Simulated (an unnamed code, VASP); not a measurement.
# Cl in VASP and in the unnamed code

```
Cl
1.0
     1.96844    1.13648    3.21499
    -1.96844    1.13648    3.21499
     0.00000   -2.27295    3.21499
Cl
2
Direct
  0.25000 0.25000 0.25000
  0.75000 0.75000 0.75000
```

Alike in both runs: functional PBEsol; k mesh 18 × 18 × 18; occupations gaussian, width 0.1 eV; no spin polarisation.

The unnamed code relaxed the structure, and its values are those at the end. VASP's run is a single point on that final structure, the one shown.

```csv
,VASP,unnamed code
version,VASP 6.6.1,unnamed code
potentials or method,"VASP PAW PBE potentials, release 64 (Cl)","scalar-relativistic, plane waves, PAW"
plane-wave cutoff (eV),500,420
valence electrons in the cell,14,14
```

```tsv
	VASP	unnamed code	unnamed code less VASP
gap on the k mesh at the Fermi level (eV)	none	none	-
pressure (GPa)	-0.1	0.0	+0.06
```

VASP's potentials were made for PBE, not for PBEsol. A gap of «none» marks a metal or a gap that the smearing closes. The unnamed code's warnings: structure snapped to symmetry.
